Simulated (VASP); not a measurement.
Input of a VASP 6.6.1 run:

File INCAR:

```
ALGO = Normal
EDIFF = 1E-6
ENCUT = 600
GGA = PE
GGA_COMPAT = False
ISIF = 2
ISMEAR = -1
LASPH = True
LCHARG = True
LELF = True
LREAL = False
LVHAR = True
LWAVE = False
NBANDS = 17
NELM = 120
PREC = Accurate
SIGMA = 0.05
```

Contents of KPOINTS:

```
k-points
0
Gamma
  13 13 13
```

The input POSCAR:

```
PbO
1.0
    2.9842610322      0.0000000000      0.0000000000
    0.0000000000      2.9842610322      0.0000000000
    0.0000000000      0.0000000000      2.9842610322
Pb O
1 1
Direct
    0.0000000000      0.0000000000      0.0000000000
    0.5000000000      0.5000000000      0.5000000000
```

Potentials or basis: VASP PAW PBE potentials, release 64 (Pb_d, O).

Command:

```console
$ cat potpaw_PBE.64/Pb_d/POTCAR potpaw_PBE.64/O/POTCAR > POTCAR
$ mpirun -np 1 vasp_std > vasp.out
```

Q: Predict the band gap on the k mesh.

A: 0.47 eV (least direct gap 0.85 eV).

Q: Predict the pressure.

A: 35.1 GPa.

Caveat: the cell stands under pressure; spin-orbit coupling is left out, which moves the levels of the heavy elements; an odd mesh through Γ misses points on the zone boundary, where band edges can lie.

Run time: the PBE single point behind this (2 atoms in its input) took 31 s (wall time) on one MPI rank of Intel Xeon 8481C. The host was shared with other jobs, which can slow a run.
